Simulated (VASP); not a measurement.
Set up this calculation in VASP 6.6.1, as the native input.

```
Task                   : single point
Functional             : PBE
Potentials or basis    : VASP PAW PBE potentials, release 64 (Si)
Cutoff                 : 500 eV
k mesh                 : 12 × 12 × 12
Occupations            : gaussian, width 0.02 eV
Spin                   : no spin polarisation
Dipole correction      : no
Further INCAR settings : ALGO = Normal; EDIFF = 1e-06; NBANDS = 11
```

The structure of Si lies in POSCAR:

```
Si
1.0
    0.0000000000      2.7074824969      2.7074824969
    2.7074824969      0.0000000000      2.7074824969
    2.7074824969      2.7074824969      0.0000000000
Si
2
Direct
    0.7500000000      0.7500000000      0.7500000000
    0.5000000000      0.5000000000      0.5000000000
```

These files were run (other wordings do the same):

INCAR

```
SYSTEM = Si
PREC = Accurate
ENCUT = 500
EDIFF = 1E-6
ISMEAR = 0
SIGMA = 0.02
LREAL = .False.
LASPH = .True.
NELM = 120
ALGO = Normal
ISIF = 2
LWAVE = .False.
LCHARG = .False.
GGA = PE
NBANDS = 11
GGA_COMPAT = .False.
```

KPOINTS

```
regular mesh
0
Gamma
  12 12 12
  0 0 0
```

Potentials or basis: VASP PAW PBE potentials, release 64 (Si).

Launch:

```console
$ cat potpaw_PBE.64/Si/POTCAR > POTCAR
$ mpirun -np 1 vasp_std > vasp.out
```

It gave:

```json
{
 "Pressure": "2.8 GPa",
 "Band gap on the k mesh": "0.56 eV (least direct gap 2.57 eV)"
}
```

Wall time 22 s on 1 thread of Intel(R) Xeon(R) Processor (Emerald Rapids), with other jobs on the host, peak memory 0.16 GiB.
